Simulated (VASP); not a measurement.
# Mn (Fd-3m) in VASP: notebook

Mn is run at these levels: RPBE; tasks: relaxation of cell and atoms, single point.

All numbers are computed with VASP 6.6.1; they aren't measurements. Logs are shortened: lines on timing, memory, paths and dates and some standing lists are left out, and cuts for length are marked.

### 1 The cell of the first run

Symmetry: Fd-3m, No. 227, cubic system. Conventional cell: a = 5.025 Å, b = 5.025 Å, c = 5.025 Å, α = 90.00°, β = 90.00°, γ = 90.00°. Within 2.9 Å of Mn (site symmetry -43m) lie 4 Mn at 2.18 Å.

This isn't the form of Mn at room conditions, which is a 58-atom cubic cell.

### 2 Relaxation of cell and atoms, RPBE, collinear spin, antiferromagnetic start

File INCAR:

```
SYSTEM = Mn
  PREC = Accurate
  ENCUT = 680
  EDIFF = 1E-7
  ISMEAR = -1
  SIGMA = 0.05
  LREAL = .False.
  LASPH = .True.
  NELM = 200
  ALGO = Normal
  ISIF = 3
  LWAVE = .False.
  LCHARG = .False.
  ISPIN = 2
  MAGMOM = 3 -3
  LORBIT = 11
  LMAXMIX = 4
  GGA = RP
  IBRION = 2
  NSW = 80
  EDIFFG = -0.01
  GGA_COMPAT = .False.
  NELMIN = 4
```

File KPOINTS:

```
regular mesh
0
Gamma
  11 11 11
  0 0 0
```

File POSCAR:

```
Mn
1.0
    0.0000000000      2.5125686141      2.5125686141
    2.5125686141      0.0000000000      2.5125686141
    2.5125686141      2.5125686141      0.0000000000
Mn
2
Direct
    0.1250000000      0.1250000000      0.1250000000
    0.8750000000      0.8750000000      0.8750000000
```

Potentials or basis: VASP PAW PBE potentials, release 64 (Mn_sv).

Run with:

```
> cat potpaw_PBE.64/Mn_sv/POTCAR > POTCAR
> mpirun -np 1 vasp_std > vasp.out
```

OUTCAR:

```text
SYSTEM = Mn
   PREC = Accurate
   ENCUT = 680
   EDIFF = 1E-7
   ISMEAR = -1
   LREAL = .False.
   LASPH = .True.
   NELM = 200
   ISIF = 3
   ISPIN = 2
   LORBIT = 11
   GGA = RP
   IBRION = 2
   NSW = 80
   EDIFFG = -0.01
   NELMIN = 4

 ion  position               nearest neighbor table
   1  0.125  0.125  0.125-   2 2.18   2 2.18   2 2.18   2 2.18
   2  0.875  0.875  0.875-   1 2.18   1 2.18   1 2.18   1 2.18

  LATTYP: Found a face centered cubic cell.
 ALAT       =     5.0251372282

  Lattice vectors:

 A1 = (   0.0000000000,   2.5125686141,   2.5125686141)
 A2 = (   2.5125686141,   0.0000000000,   2.5125686141)
 A3 = (   2.5125686141,   2.5125686141,   0.0000000000)

Analysis of symmetry for initial positions (statically):
=====================================================================
 Subroutine PRICEL returns:
 Original cell was already a primitive cell.

 Routine SETGRP: Setting up the symmetry group for a
 face centered cubic supercell.

 Subroutine GETGRP returns: Found 48 space group operations
 (whereof 12 operations were pure point group operations)
 out of a pool of 48 trial point group operations.

The static configuration has the point symmetry D_3d.
 The point group associated with its full space group is O_h .

Analysis of symmetry for dynamics (positions and initial velocities):
=====================================================================
 Subroutine PRICEL returns:
 Original cell was already a primitive cell.

 Routine SETGRP: Setting up the symmetry group for a
 face centered cubic supercell.

 Subroutine GETGRP returns: Found 48 space group operations
 (whereof 12 operations were pure point group operations)
 out of a pool of 48 trial point group operations.

The dynamic configuration has the point symmetry D_3d.
 The point group associated with its full space group is O_h .

Analysis of structural, dynamic, and magnetic symmetry:
=====================================================================
 Subroutine PRICEL returns:
 Original cell was already a primitive cell.

 Routine SETGRP: Setting up the symmetry group for a
 face centered cubic supercell.

 Subroutine GETGRP returns: Found 48 space group operations
 (whereof 12 operations were pure point group operations)
 out of a pool of 48 trial point group operations.

The overall configuration has the point symmetry D_3d.
 The point group associated with its full space group is O_h .
[... 108 lines left out ...]
   TEBEG  =    0.0;   TEEND  =   0.0 temperature during run
   PSTRESS=    0.0 pullay stress
   NELECT =      30.0000    total number of electrons
   NUPDOWN=      -1.0000    fix difference up-down
   EMIN   =  10.00;   EMAX   =-10.00  energy-range for DOS
   EFERMI =   0.00;   METHOD = LEGACY
   ISMEAR =    -1;   SIGMA  =   0.05  broadening in eV -4-tet -1-fermi 0-gaus
   EFERMI_NEDOS =   21; number of points for ismear=-14 and -15
   IALGO  =     38    algorithm
   IMIX   =      4    mixing-type and parameters
     AMIX     =   0.40;   BMIX     =  1.00
     AMIX_MAG =   1.60;   BMIX_MAG =  1.00
  volume/ion in A,a.u.               =      15.86       107.04
  Fermi-wavevector in a.u.,A,eV,Ry     =   1.606894  3.036590 35.131731  2.582109
  Thomas-Fermi vector in A             =   2.703009
   LORBIT       =     11    0 simple, 1 ext, 2 COOP (PROOUT), +10 PAW based schemes
   GGA     = RP    functional components
   LHFCALC =     F    Hartree Fock is set to
   AEXX    =    0.0000 exact exchange contribution
   IVDW    =     0    specifies the selected vdW correction
   LEPSILON=     F    determine dielectric tensor
   LRPA    =     F    only Hartree local field effects (RPA)
 conjugate gradient relaxation of ions
 spin polarized calculation
  energy-cutoff  :      680.00
  volume of cell :       31.72
 maximum number of plane-waves:      1303
   NGX = 15   NGY = 15   NGZ = 15

--------------------------------------- Ionic step        1  -------------------------------------------

 number of electron      29.9999994 magnetization      -0.0000000

 number of electron      29.9999994 magnetization       0.0000000

 Free energy of the ion-electron system (eV)
  ---------------------------------------------------
  ext. energy  EPLUGINS =         0.00000000
  ---------------------------------------------------
  free energy    TOTEN  =       -14.61381670 eV

  energy without entropy =      -14.60917623  energy(sigma->0) =      -14.61149646

------------------------ aborting loop because EDIFF is reached ----------------------------------------

  FORCE on cell =-STRESS in cart. coord.  units (eV):
  Direction    XX          YY          ZZ          XY          YZ          ZX
  --------------------------------------------------------------------------------------
  -------------------------------------------------------------------------------------
  Total        1.6482859      1.6482859      1.6482859      0.0000000      0.0000000      0.0000000
  in kB       83.2452256     83.2452256     83.2452256      0.0000000      0.0000000      0.0000000
  external PRESSURE =      83.2452256 kB  Pullay stress =       0.0000000 kB
[... 63 lines left out ...]
 number of electron      30.0000041 magnetization       0.0000000

 number of electron      30.0000041 magnetization      -0.0000000

 Free energy of the ion-electron system (eV)
  ---------------------------------------------------
  ext. energy  EPLUGINS =         0.00000000
  ---------------------------------------------------
  free energy    TOTEN  =       -14.71292691 eV

  energy without entropy =      -14.70779886  energy(sigma->0) =      -14.71036289

 E-fermi :   7.4066     XC(G=0): -10.7492

 val. band max:        7.3835061897   @ k =   0.0909   0.0909   0.0000
 cond. band min:       7.4379495285   @ k =   0.0909   0.0000   0.0000
 fundamental gap:      0.0544433387
 Fermi energy:         7.4066412940

 spin component 1

 k-point     1 :       0.0000    0.0000    0.0000
  band No.  band energies     occupation
      1     -73.5214      1.00000
      2     -70.6915      1.00000
      3     -42.2203      1.00000
      4     -42.2203      1.00000
      5     -42.2203      1.00000
      6     -39.4024      1.00000
[... 517 lines left out ...]
     18       8.7850      0.00000
     19       9.0473      0.00000

 [... further k-points ...]

 spin component 2

 k-point     1 :       0.0000    0.0000    0.0000
  band No.  band energies     occupation
      1     -73.5214      1.00000
      2     -70.6915      1.00000
      3     -42.2203      1.00000
      4     -42.2203      1.00000
      5     -42.2203      1.00000
      6     -39.4024      1.00000
[... 548 lines left out ...]
  FREE ENERGIE OF THE ION-ELECTRON SYSTEM (eV)
  ---------------------------------------------------
  free  energy   TOTEN  =       -14.7129269131 eV

  energy  without entropy=      -14.7077988625  energy(sigma->0) =      -14.71036289

 reached required accuracy - stopping structural energy minimisation

 total charge

# of ion       s       p       d       tot
------------------------------------------
    1        2.276   6.020   4.725  13.021
    2        2.276   6.020   4.725  13.021
--------------------------------------------------
tot          4.551  12.041   9.450  26.042

 magnetization (x)

# of ion       s       p       d       tot
------------------------------------------
    1        0.053  -0.002   2.477   2.529
    2       -0.053   0.002  -2.477  -2.529
--------------------------------------------------
tot         -0.000   0.000   0.000  -0.000
```

CONTCAR:

```text
Mn
   1.00000000000000
     0.0000000000000000    2.6219070066758525    2.6219070066758525
     2.6219070066758525    0.0000000000000000    2.6219070066758525
     2.6219070066758525    2.6219070066758525   -0.0000000000000000
  Mn
     2
Direct
     0.1250000000000000    0.1250000000000000    0.1250000000000000
     0.8750000000000000    0.8750000000000000    0.8750000000000000

  0.00000000E+00  0.00000000E+00  0.00000000E+00
  0.00000000E+00  0.00000000E+00  0.00000000E+00
```

Wall time 8.2 min (1 thread of Intel Xeon Platinum 8488C (Sapphire Rapids), shared host); peak memory 0.23 GiB.

Results:

```
Free energy                                           : -14.7129 eV
Relaxed volume                                        : 18.02 Å³/atom
Relaxed cell                                          : a = 3.708 Å, b = 3.708 Å, c = 3.708 Å, α = 60.00°, β = 60.00°, γ = 60.00°
Space group after relaxing (to 0.1 Å)                 : Fd-3m (No. 227)
Energy gained by relaxing                             : 49.6 meV/atom
Ionic steps                                           : 3
Pressure after relaxing                               : 0.0 GPa
Band gap on the k mesh                                : zero (filled and empty bands touch)
Net moment                                            : 0.00 μB per cell
Site moments                                          : Mn +2.53, -2.53 μB
Valence electrons inside the program's atomic spheres : Mn 13.02
```

The path:
| step | energy change (eV) | largest force (eV/Å) | pressure (GPa) | volume (Å³) |
| --- | --- | --- | --- | --- |
| 1 | 0.0000 | 0.0000 | 8.32 | 31.72 |
| 2 | -0.0985 | 0.0000 | 0.50 | 35.66 |
| 3 | -0.0991 | 0.0000 | -0.01 | 36.05 |

Final structure:
```xyz
2
Lattice="0.0000 2.6219 2.6219 2.6219 0.0000 2.6219 2.6219 2.6219 0.0000" Properties=species:S:1:pos:R:3 pbc="T T T"
Mn    0.6555    0.6555    0.6555
Mn    4.5883    4.5883    4.5883
```

Caveat: the antiferromagnetic order is the one typed at the start, and another may lie lower; the PAW data sets were made with another functional, which shifts forces and pressure a little.

### 3 Single point, RPBE (16.81 Å³/atom)

This run uses another cell than the first one, of 16.81 Å³/atom.

File INCAR:

```
SYSTEM = Mn
PREC = Accurate
ENCUT = 500
EDIFF = 1E-6
ISMEAR = -1
SIGMA = 0.1
LREAL = .False.
LASPH = .True.
NELM = 120
ALGO = Normal
ISIF = 2
LWAVE = .False.
LCHARG = .False.
GGA = RP
NBANDS = 20
GGA_COMPAT = .False.
```

File KPOINTS:

```
regular mesh
0
Gamma
  12 12 12
  0 0 0
```

File POSCAR:

```
Mn
1.0
    0.0000000000      2.5615153150      2.5615153150
    2.5615153150      0.0000000000      2.5615153150
    2.5615153150      2.5615153150      0.0000000000
Mn
2
Direct
    0.1250000000      0.1250000000      0.1250000000
    0.8750000000      0.8750000000      0.8750000000
```

Potentials or basis: VASP PAW PBE potentials, release 64 (Mn_pv).

Run with:

```
> cat potpaw_PBE.64/Mn_pv/POTCAR > POTCAR
> mpirun -np 1 vasp_std > vasp.out
```

OUTCAR:

```text
SYSTEM = Mn
   PREC = Accurate
   ENCUT = 500
   EDIFF = 1E-6
   ISMEAR = -1
   LREAL = .False.
   LASPH = .True.
   NELM = 120
   ISIF = 2
   GGA = RP

 ion  position               nearest neighbor table
   1  0.125  0.125  0.125-   2 2.22   2 2.22   2 2.22   2 2.22
   2  0.875  0.875  0.875-   1 2.22   1 2.22   1 2.22   1 2.22

  LATTYP: Found a face centered cubic cell.
 ALAT       =     5.1230306300

  Lattice vectors:

 A1 = (   0.0000000000,   2.5615153150,   2.5615153150)
 A2 = (   2.5615153150,   0.0000000000,   2.5615153150)
 A3 = (   2.5615153150,   2.5615153150,   0.0000000000)

Analysis of symmetry for initial positions (statically):
=====================================================================
 Subroutine PRICEL returns:
 Original cell was already a primitive cell.

 Routine SETGRP: Setting up the symmetry group for a
 face centered cubic supercell.

 Subroutine GETGRP returns: Found 48 space group operations
 (whereof 12 operations were pure point group operations)
[... 160 lines left out ...]
  ---------------------------------------------------
  free energy    TOTEN  =       -14.12475156 eV

  energy without entropy =      -14.05282692  energy(sigma->0) =      -14.08878924

 E-fermi :   5.1719     XC(G=0): -11.0483

 val. band max:        5.1678062646   @ k =  -0.3333   0.2500   0.0000
 cond. band min:       5.1791934723   @ k =  -0.3333   0.3333   0.0000
 fundamental gap:      0.0113872077
 Fermi energy:         5.1718735695

 k-point     1 :       0.0000    0.0000    0.0000
  band No.  band energies     occupation
      1     -42.7069      2.00000
      2     -42.7069      2.00000
      3     -42.7069      2.00000
      4     -42.1663      2.00000
      5     -42.1663      2.00000
      6     -42.1663      2.00000
[... 541 lines left out ...]
     19      12.5764      0.00000
     20      14.1838      0.00000

 [... further k-points ...]

------------------------ aborting loop because EDIFF is reached ----------------------------------------

  FORCE on cell =-STRESS in cart. coord.  units (eV):
  Direction    XX          YY          ZZ          XY          YZ          ZX
  --------------------------------------------------------------------------------------
  -------------------------------------------------------------------------------------
  Total       -1.8075678     -1.8075678     -1.8075678      0.0000000      0.0000000      0.0000000
  in kB      -86.1557597    -86.1557597    -86.1557597      0.0000000      0.0000000      0.0000000
  external PRESSURE =     -86.1557597 kB  Pullay stress =       0.0000000 kB

 VOLUME and BASIS-vectors are now :
 -----------------------------------------------------------------------------
  energy-cutoff  :      500.00
  volume of cell :       33.61
      direct lattice vectors                 reciprocal lattice vectors
     0.000000000  2.561515315  2.561515315    -0.195196959  0.195196959  0.195196959
     2.561515315  0.000000000  2.561515315     0.195196959 -0.195196959  0.195196959
     2.561515315  2.561515315  0.000000000     0.195196959  0.195196959 -0.195196959

 POSITION                                       TOTAL-FORCE (eV/Angst)
 -----------------------------------------------------------------------------------
      0.64038      0.64038      0.64038         0.000000      0.000000      0.000000
      4.48265      4.48265      4.48265        -0.000000     -0.000000     -0.000000
 -----------------------------------------------------------------------------------
    total drift:                                0.000000      0.000000     -0.000000

  FREE ENERGIE OF THE ION-ELECTRON SYSTEM (eV)
  ---------------------------------------------------
  free  energy   TOTEN  =       -14.1247515610 eV

  energy  without entropy=      -14.0528269240  energy(sigma->0) =      -14.08878924
```

stdout:

```text
POSCAR found type information on POSCAR Mn
 POSCAR found :  1 types and       2 ions
 scaLAPACK will be used
 -----------------------------------------------------------------------------
|                                                                             |
|                                                                             |
|     You enforced a specific xc type in the INCAR file but a different       |
|     I HOPE YOU KNOW WHAT YOU ARE DOING!                                     |
|                                                                             |
 -----------------------------------------------------------------------------

 LDA part: xc-table for (Slater+PW92), standard interpolation
 POSCAR, INCAR and KPOINTS ok, starting setup
 FFT: planning ... GRIDC
 FFT: planning ... GRID_SOFT
 FFT: planning ... GRID
 WAVECAR not read
 entering main loop
```

It took 42 s on 1 thread of Intel Xeon (Emerald Rapids), shared host; peak memory 0.17 GiB.

What came out:

```yaml
Free_energy: -14.1248 eV
Pressure: -8.6 GPa
Band_gap_on_the_k_mesh: zero (bands 13 and 14 overlap by 0.65 eV)
```

Caveat: the cell stands under tension; the PAW data sets were made with another functional, which shifts forces and pressure a little; the run has no spin polarisation. Spin polarisation is off, so any magnetic state and its effect on volume and gap are missing.

The gap in the log of VASP goes by the Fermi energy; the results here count the filled bands.